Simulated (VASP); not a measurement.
Runs of VASP 6.6.1 on In. The structure is that of space group P6_3/mmc (No. 194), or close to it. The cells are those of the table. This isn't the form of In at room conditions, which is tetragonal.

```csv
cell,k mesh,gap on the mesh (eV),pressure (GPa)
"a = 3.357, b = 3.357, c = 10.900 Å, angles 90.0, 90.0, 120.0°, 4 atoms",12 × 12 × 4,none,-1.6
"a = 3.441, b = 3.441, c = 11.172 Å, angles 90.0, 90.0, 120.0°, 4 atoms",12 × 12 × 4,none,-3.8
"a = 3.400, b = 3.400, c = 11.038 Å, angles 90.0, 90.0, 120.0°, 4 atoms",12 × 12 × 4,none,-2.8
"a = 3.314, b = 3.314, c = 10.758 Å, angles 90.0, 90.0, 120.0°, 4 atoms",14 × 14 × 4,none,(a)
```

Alike in all rows: task single point; level PBEsol; potentials or basis VASP PAW PBE potentials, release 64 (In_d); no spin polarisation; cutoff (eV) 520; smearing fermi-dirac 0.1 eV.

Fill in the values left out.

(a) 0.1.

Caveats: the PAW data sets were made with another functional, which shifts forces and pressure a little; spin-orbit coupling is left out, which moves the levels of the heavy elements; the cell stands under tension (at least some runs).

A k mesh can miss the band edges, and the runs leave out spin-orbit coupling on In.

A gap of «none» marks levels without a gap at the run's occupations.

Timing: 4 timed runs behind this (PBEsol single point; inputs of 4 atoms) took 2.2 to 4.1 min of wall time each, on one MPI rank of Intel Xeon Platinum 8375C (Ice Lake). Launch command: `mpirun -np 1 vasp_std > vasp.out`. The hosts were shared with other jobs, which can slow a run.
